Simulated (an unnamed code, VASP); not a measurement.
## Two plane-wave programs on LiBr

```
Br Li
1.0
     0.00000    2.71347    2.71347
     2.71347    0.00000    2.71347
     2.71347    2.71347    0.00000
Br Li
1 1
Direct
  0.50000 0.50000 0.50000
  0.00000 0.00000 0.00000
```

Alike in both runs: task single point; functional LDA; k mesh 8 × 8 × 8; occupations fermi-dirac, width 0.05 eV; no spin polarisation.

|  | VASP | unnamed code |
| --- | --- | --- |
| version | VASP 6.6.1 | unnamed code |
| potentials or method | VASP PAW LDA potentials, release 64 (Br, Li_sv) | unnamed-code PAW |
| plane-wave cutoff (eV) | 750 | 420 |
| valence electrons in the cell | 10 | 10 |

|  | VASP | unnamed code | unnamed code less VASP |
| --- | --- | --- | --- |
| gap on the k mesh at the Fermi level (eV) | 4.84 | 4.83 | -0.017 |
| least direct gap on the mesh (eV) | 4.84 | 4.83 | -0.017 |
| pressure (GPa) | -1.9 | -1.9 | +0.02 |

LDA's correlation is that of Perdew and Zunger in VASP and of Perdew and Wang (1992) in the unnamed code.

How long it took:

- unnamed code: 0.83 s of wall time on 1 thread of an Intel Xeon at 2.3 GHz, started by `dft run input.yaml --threads 1 --pin off --max-ram 3584MiB --backend cpu --events-out ev --progress --plain --runs-dir out`.

Each run was timed once on a host shared with other jobs, which can slow it. A run may also have computed things that aren't shown. The unnamed code was a development build.
